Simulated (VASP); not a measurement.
# TePt2 (I4/mcm) in VASP: single point with PBE

Aim: the single point of TePt2 with PBE.

All numbers are computed with VASP 6.6.1; they aren't measurements. Logs are shortened: lines on timing, memory, paths and dates and some standing lists are left out, and cuts for length are marked.

## Step 1: The cell of the first run

It takes space group I4/mcm (No. 140, tetragonal). Conventional cell: a = 5.473 Å, b = 5.473 Å, c = 7.978 Å, α = 90.00°, β = 90.00°, γ = 90.00°. Te (site symmetry 422) has 8 Pt at 2.83 Å within 3.7 Å. Pt (site symmetry m2m) has 5 Pt at 2.75 to 2.85 Å and 4 Te at 2.83 Å within 3.6 Å.

The cell was generated, and may not be a known phase.

## Step 2: Single point, PBE

INCAR

```
SYSTEM = TePt2
PREC = Accurate
ENCUT = 500
EDIFF = 1E-6
ISMEAR = 0
SIGMA = 0.1
LREAL = .FALSE.
LASPH = .TRUE.
NELM = 120
ALGO = Normal
ISIF = 2
LWAVE = .FALSE.
LCHARG = .FALSE.
GGA = PE
NBANDS = 35
GGA_COMPAT = .FALSE.
```

KPOINTS

```
regular mesh
0
G
  4 4 4
  0 0 0
```

POSCAR

```
TePt2
1.0
   -2.7366449175      2.7366449175      3.9887523728
    2.7366449175     -2.7366449175      3.9887523728
    2.7366449175      2.7366449175     -3.9887523728
Te Pt
2 4
Direct
    0.2500000000      0.2500000000      0.0000000000
    0.7500000000      0.7500000000      0.0000000000
    0.6775014895      0.1775014895      0.8550029789
    0.1775014895      0.3224985105      0.5000000000
    0.3224985105      0.8224985105      0.1449970211
    0.8224985105      0.6775014895      0.5000000000
```

Potentials or basis: VASP PAW PBE potentials, release 64 (Te, Pt).

Command:

```bash
cat potpaw_PBE.64/Te/POTCAR potpaw_PBE.64/Pt/POTCAR > POTCAR
mpirun -np 1 vasp_std > vasp.out
```

OUTCAR:

```text
SYSTEM = TePt2
   PREC = Accurate
   ENCUT = 500
   EDIFF = 1E-6
   ISMEAR = 0
   LREAL = .FALSE.
   LASPH = .TRUE.
   NELM = 120
   ISIF = 2
   GGA = PE

 ion  position               nearest neighbor table
   1  0.250  0.250  0.000-   5 2.83   3 2.83   6 2.83   6 2.83   4 2.83   4 2.83   5 2.83   3 2.83

   2  0.750  0.750  0.000-   5 2.83   3 2.83   4 2.83   4 2.83   6 2.83   6 2.83   3 2.83   5 2.83

   3  0.678  0.178  0.855-   5 2.75   2 2.83   1 2.83   2 2.83   1 2.83   6 2.85   4 2.85   6 2.85
                             4 2.85
   4  0.178  0.322  0.500-   6 2.75   2 2.83   2 2.83   1 2.83   1 2.83   5 2.85   3 2.85   5 2.85
                             3 2.85
   5  0.322  0.822  0.145-   3 2.75   1 2.83   2 2.83   1 2.83   2 2.83   4 2.85   6 2.85   4 2.85
                             6 2.85
   6  0.822  0.678  0.500-   4 2.75   1 2.83   1 2.83   2 2.83   2 2.83   5 2.85   3 2.85   5 2.85
                             3 2.85

  LATTYP: Found a body centered tetragonal cell.
 ALAT       =     5.4732898350
 C/A-ratio  =     1.4575337660

  Lattice vectors:

 A1 = (  -2.7366449175,   2.7366449175,   3.9887523728)
 A2 = (   2.7366449175,  -2.7366449175,   3.9887523728)
 A3 = (   2.7366449175,   2.7366449175,  -3.9887523728)

Analysis of symmetry for initial positions (statically):
=====================================================================
 Subroutine PRICEL returns:
 Original cell was already a primitive cell.

 Routine SETGRP: Setting up the symmetry group for a
 body centered tetragonal supercell.

 Subroutine GETGRP returns: Found 16 space group operations
 (whereof  8 operations were pure point group operations)
 out of a pool of 16 trial point group operations.

The static configuration has the point symmetry C_4h.
 The point group associated with its full space group is D_4h.

Analysis of symmetry for dynamics (positions and initial velocities):
=====================================================================
 Subroutine PRICEL returns:
 Original cell was already a primitive cell.

 Routine SETGRP: Setting up the symmetry group for a
 body centered tetragonal supercell.

 Subroutine GETGRP returns: Found 16 space group operations
 (whereof  8 operations were pure point group operations)
 out of a pool of 16 trial point group operations.

The dynamic configuration has the point symmetry C_4h.
 The point group associated with its full space group is D_4h.

 Subroutine INISYM returns: Found 16 space group operations
 (whereof  8 operations are pure point group operations),
 and found     1 'primitive' translations

----------------------------------------------------------------------------------------

                                     Primitive cell

  volume of cell :     119.4907

  direct lattice vectors                    reciprocal lattice vectors
    -2.736644918  2.736644918  3.988752373     0.000000000  0.182705472  0.125352479
     2.736644918 -2.736644918  3.988752373     0.182705472  0.000000000  0.125352479
     2.736644918  2.736644918 -3.988752373     0.182705472  0.182705472  0.000000000

  length of vectors
     5.557751011  5.557751011  5.557751011     0.221572863  0.221572863  0.258384556

  position of ions in fractional coordinates (direct lattice)
     0.250000000  0.250000000  0.000000000
     0.750000000  0.750000000  0.000000000
     0.677501490  0.177501490  0.855002979
     0.177501490  0.322498510  0.500000000
     0.322498510  0.822498510  0.144997021
     0.822498510  0.677501490  0.500000000

  ion indices of the primitive-cell ions
   primitive index   ion index
                 1           1
                 2           2
                 3           3
                 4           4
                 5           5
                 6           6

----------------------------------------------------------------------------------------

 KPOINTS: regular mesh

Automatic generation of k-mesh.
 Grid dimensions read from file:
 generate k-points for:    4    4    4

 Generating k-lattice:

  Cartesian coordinates                     Fractional coordinates (reciprocal lattice)
     0.000000000  0.045676368  0.031338120     0.250000000  0.000000000  0.000000000
     0.045676368  0.000000000  0.031338120     0.000000000  0.250000000  0.000000000
     0.045676368  0.045676368  0.000000000     0.000000000  0.000000000  0.250000000

  Length of vectors
     0.055393216  0.055393216  0.064596139

  Shift w.r.t. Gamma in fractional coordinates (k-lattice)
     0.000000000  0.000000000  0.000000000

 Subroutine IBZKPT returns following result:
 ===========================================

 Found     13 irreducible k-points:

 Following reciprocal coordinates:
            Coordinates               Weight
  0.000000  0.000000  0.000000      1.000000
  0.250000  0.000000  0.000000      8.000000
  0.500000  0.000000  0.000000      4.000000
  0.250000  0.250000  0.000000      8.000000
  0.500000  0.250000  0.000000     16.000000
 -0.250000  0.250000  0.000000      4.000000
  0.500000  0.500000  0.000000      2.000000
  0.250000  0.250000  0.250000      2.000000
 -0.250000  0.250000  0.250000      4.000000
  0.500000  0.500000  0.250000      4.000000
 -0.250000  0.500000  0.250000      8.000000
 -0.250000 -0.250000  0.250000      2.000000
  0.500000  0.500000  0.500000      1.000000
   k-points           NKPTS =     13   k-points in BZ     NKDIM =     13   number of bands    NBANDS=     35
   number of dos      NEDOS =    301   number of ions     NIONS =      6
   total plane-waves  NPLWV =  74088
   dimension x,y,z NGX =    42 NGY =   42 NGZ =   42
   dimension x,y,z NGXF=    84 NGYF=   84 NGZF=   84
   ions per type =               2   4
   NGX,Y,Z   is equivalent  to a cutoff of  12.56, 12.56, 12.56 a.u.
   NGXF,Y,Z  is equivalent  to a cutoff of  25.13, 25.13, 25.13 a.u.
 SYSTEM =  TePt2
   PREC   = accura    normal or accurate (medium, high low for compatibility)
   ISTART =      0    job   : 0-new  1-cont  2-samecut
   ICHARG =      2    charge: 1-file 2-atom 10-const
   ISPIN  =      1    spin polarized calculation?
   LNONCOLLINEAR =      F non collinear calculations
   LSORBIT =      F    spin-orbit coupling
   LASPH  =      T    aspherical Exc in radial PAW
   ENCUT  =  500.0 eV  36.75 Ry    6.06 a.u.  10.13 10.13 10.13*2*pi/ulx,y,z
   NELM   =    120;   NELMIN=  2; NELMDL= -5     # of ELM steps
   EDIFF  = 0.1E-05   stopping-criterion for ELM
   LREAL  =      F    real-space projection
   EDIFFG = 0.1E-04   stopping-criterion for IOM
   NSW    =      0    number of steps for IOM
   IBRION =     -1    ionic relax: 0-MD 1-quasi-New 2-CG
   NFREE  =      0    steps in history (QN), initial steepest desc. (CG)
   ISIF   =      2    stress and relaxation
   ISYM   =      2    0-nonsym 1-usesym 2-fastsym
   POTIM  = 0.5000    time-step for ionic-motion
   TEBEG  =    0.0;   TEEND  =   0.0 temperature during run
   PSTRESS=    0.0 pullay stress
   NELECT =      52.0000    total number of electrons
   NUPDOWN=      -1.0000    fix difference up-down
   EMIN   =  10.00;   EMAX   =-10.00  energy-range for DOS
   EFERMI =   0.00;   METHOD = LEGACY
   ISMEAR =     0;   SIGMA  =   0.10  broadening in eV -4-tet -1-fermi 0-gaus
   EFERMI_NEDOS =   21; number of points for ismear=-14 and -15
   IALGO  =     38    algorithm
   IMIX   =      4    mixing-type and parameters
     AMIX     =   0.40;   BMIX     =  1.00
     AMIX_MAG =   1.60;   BMIX_MAG =  1.00
  volume/ion in A,a.u.               =      19.92       134.39
  Fermi-wavevector in a.u.,A,eV,Ry     =   1.240599  2.344391 20.940521  1.539085
  Thomas-Fermi vector in A             =   2.375032
   LORBIT       =      0    0 simple, 1 ext, 2 COOP (PROOUT), +10 PAW based schemes
   GGA     = PE    functional components
   LHFCALC =     F    Hartree Fock is set to
   AEXX    =    0.0000 exact exchange contribution
   IVDW    =     0    specifies the selected vdW correction
   LEPSILON=     F    determine dielectric tensor
   LRPA    =     F    only Hartree local field effects (RPA)
 non-spin polarized calculation
 Gauss-broadening in eV      SIGMA  =   0.10
  energy-cutoff  :      500.00
  volume of cell :      119.49
 maximum number of plane-waves:      3056
 NGX is ok and might be reduce to    42

 number of electron      52.0000004 magnetization

 Free energy of the ion-electron system (eV)
  ---------------------------------------------------
  ext. energy  EPLUGINS =         0.00000000
  ---------------------------------------------------
  free energy    TOTEN  =       -30.74920635 eV

  energy without entropy =      -30.71729611  energy(sigma->0) =      -30.73325123

 E-fermi :   9.3332     XC(G=0): -11.6685

 val. band max:        9.3145973066   @ k =   0.5000   0.5000   0.0000
 cond. band min:       9.3521642381   @ k =   0.2500   0.2500   0.0000
 fundamental gap:      0.0375669315
 Fermi energy:         9.3332128720

 k-point     1 :       0.0000    0.0000    0.0000
  band No.  band energies     occupation
      1      -4.2708      2.00000
      2      -2.6005      2.00000
      3       3.6166      2.00000
      4       3.8069      2.00000
      5       4.1079      2.00000
      6       4.1079      2.00000
[... 27 lines left out ...]
     34      13.8542      0.00000
     35      16.5845      0.00000

 k-point     2 :       0.2500    0.0000    0.0000
  band No.  band energies     occupation
      1      -3.9331      2.00000
      2      -2.6880      2.00000
      3       2.9470      2.00000
      4       3.2075      2.00000
      5       3.8280      2.00000
      6       4.0614      2.00000
[... 27 lines left out ...]
     34      14.9607      0.00000
     35      16.3761      0.00000
[... 378 lines left out ...]
     34      15.5485      0.00000
     35      15.9610      0.00000

 k-point    13 :       0.5000    0.5000    0.5000
  band No.  band energies     occupation
      1      -3.0192      2.00000
      2      -2.5096      2.00000
      3       0.5184      2.00000
      4       2.7192      2.00000
      5       2.7192      2.00000
      6       3.3796      2.00000
[... 27 lines left out ...]
     34      15.6442      0.00000
     35      15.6442      0.00000

------------------------ aborting loop because EDIFF is reached ----------------------------------------

  FORCE on cell =-STRESS in cart. coord.  units (eV):
  Direction    XX          YY          ZZ          XY          YZ          ZX
  --------------------------------------------------------------------------------------
  -------------------------------------------------------------------------------------
  Total       -0.7159405     -0.7159405      0.0450987      0.0000000      0.0000000      0.0000000
  in kB       -9.5996096     -9.5996096      0.6047008      0.0000000      0.0000000      0.0000000
  external PRESSURE =      -6.1981728 kB  Pullay stress =       0.0000000 kB

 VOLUME and BASIS-vectors are now :
 -----------------------------------------------------------------------------
  energy-cutoff  :      500.00
  volume of cell :      119.49
      direct lattice vectors                 reciprocal lattice vectors
    -2.736644918  2.736644918  3.988752373     0.000000000  0.182705472  0.125352479
     2.736644918 -2.736644918  3.988752373     0.182705472  0.000000000  0.125352479
     2.736644918  2.736644918 -3.988752373     0.182705472  0.182705472  0.000000000

 POSITION                                       TOTAL-FORCE (eV/Angst)
 -----------------------------------------------------------------------------------
      0.00000      0.00000      1.99438         0.000000      0.000000     -0.000000
      0.00000      0.00000      5.98313         0.000000     -0.000000     -0.000000
      0.97152      3.70816      0.00000         0.083591      0.083591     -0.000000
      1.76513      0.97152     -0.00000        -0.083591      0.083591     -0.000000
      1.76513     -0.97152      3.98875        -0.083591     -0.083591      0.000000
      0.97152      1.76513      3.98875         0.083591     -0.083591     -0.000000
 -----------------------------------------------------------------------------------
    total drift:                                0.000000     -0.000000     -0.000000

  FREE ENERGIE OF THE ION-ELECTRON SYSTEM (eV)
  ---------------------------------------------------
  free  energy   TOTEN  =       -30.7492063525 eV

  energy  without entropy=      -30.7172961141  energy(sigma->0) =      -30.73325123
```

It took 51 s on 1 thread of Intel Xeon 8481C, shared host; peak memory 0.27 GiB.

Results:

```yaml
Free_energy: -30.7492 eV
Pressure: -0.6 GPa
Largest_force: 0.118 eV/Å
Band_gap_on_the_k_mesh: zero (bands 26 and 27 overlap by 0.56 eV)
```

Forces on the atoms (eV/Å):
```
Te   0.000  0.000  0.000
Te   0.000  0.000  0.000
Pt   0.084  0.084  0.000
Pt  -0.084  0.084  0.000
Pt  -0.084 -0.084  0.000
Pt   0.084 -0.084  0.000
```

Caveat: spin-orbit coupling is left out, which moves the levels of the heavy elements.

The gap in the log of VASP goes by the Fermi energy; the results here count the filled bands.